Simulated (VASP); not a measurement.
Here is a VASP 6.6.1 calculation.

The input INCAR:

```
SYSTEM = Mn2RuSe4
PREC = Accurate
ENCUT = 520
EDIFF = 1E-7
ISMEAR = 0
SIGMA = 0.15
LREAL = .FALSE.
LASPH = .TRUE.
NELM = 150
ALGO = Normal
ISIF = 2
LWAVE = .FALSE.
LCHARG = .FALSE.
ISPIN = 2
MAGMOM = 4 4 1 0 0 0 0
LORBIT = 11
LMAXMIX = 4
GGA = PE
NBANDS = 45
```

The input KPOINTS:

```
Automatic mesh
0
G
  2 2 3
  0 0 0
```

Contents of POSCAR:

```
Mn2RuSe4
1.0
    8.0309847685      0.0000000000      0.0000000000
   -4.0154923843      6.9550368270      0.0000000000
    0.0000000000      0.0000000000      4.5469797520
Mn Ru Se
2 1 4
Direct
    0.3333333333      0.6666666667      0.5000000000
    0.6666666667      0.3333333333      0.5000000000
    0.0000000000      0.0000000000      0.0000000000
    0.5000000000      0.0000000000      0.5000000000
    0.0000000000      0.5000000000      0.5000000000
    0.5000000000      0.5000000000      0.5000000000
    0.0000000000      0.0000000000      0.5000000000
```

Potentials or basis: VASP PAW PBE potentials, release 64 (Mn_pv, Ru_pv, Se).

Command:

```bash
$ cat potpaw_PBE.64/Mn_pv/POTCAR potpaw_PBE.64/Ru_pv/POTCAR potpaw_PBE.64/Se/POTCAR > POTCAR
$ mpirun -np 1 vasp_std > vasp.out
```

(1) Estimate the net moment.

(2) Predict the site moments.

(3) Predict the pressure.

Results:

(1) 9.97 μB per cell.

(2) Mn +3.84; Ru +1.42; Se -0.05, -0.08 (each value once) μB.

(3) 0.2 GPa.

Caveat: the k points lie up to 0.46 Å⁻¹ apart, too coarse for converged energies and pressures of a metal.

Time and hardware: the PBE single point behind this (7 atoms in its input) took 2 min on one MPI rank of AMD EPYC 9R45 (Zen 5). The host was shared with other jobs, which can slow a run.
